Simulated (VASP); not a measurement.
Sc3NbO2, 12 atoms in the cell. It takes space group P-3m1 (No. 164, trigonal). The conventional cell has a = 3.139 Å, b = 3.139 Å, c = 10.176 Å, α = 90.00°, β = 90.00°, γ = 120.00°. Sc (site symmetry 3m) has 3 O at 2.29 Å and 3 Nb at 3.03 Å and 9 Sc at 3.14 to 3.21 Å within 3.3 Å. Sc (site symmetry -3m) has 6 O at 2.20 Å within 2.9 Å. Nb (site symmetry -3m) has 6 Sc at 3.03 Å and 6 Nb at 3.14 Å within 4.0 Å. O (site symmetry 3m) has 6 Sc at 2.20 to 2.29 Å within 2.9 Å. 

- Program: VASP 6.6.1
- Task: single point
- Functional: PBE
- Potentials or basis: VASP PAW PBE potentials, release 64 (Sc_sv, Nb_sv, O)
- Cutoff: 600 eV
- k mesh: 12 × 12 × 1
- Occupations: gaussian, width 0.2 eV
- Spin: no spin polarisation
- Dipole correction: no
- Further INCAR settings: ALGO = Normal; EDIFF = 1e-06; NBANDS = 70

Potentials or basis: VASP PAW PBE potentials, release 64 (Sc_sv, Nb_sv, O).

Launch:

```console
$ cat potpaw_PBE.64/Sc_sv/POTCAR potpaw_PBE.64/Nb_sv/POTCAR potpaw_PBE.64/O/POTCAR > POTCAR
$ mpirun -np 1 vasp_std > vasp.out
```

Hardware: 1 thread of Oxide Virtual Turin-like Processor, on a shared host.

Q: Estimate the wall time of this run.

A: Run time: 11 min on 1 thread of Oxide Virtual Turin-like Processor, on a shared host, peak memory 0.46 GiB. Counts: scf iterations 16, k points 19.
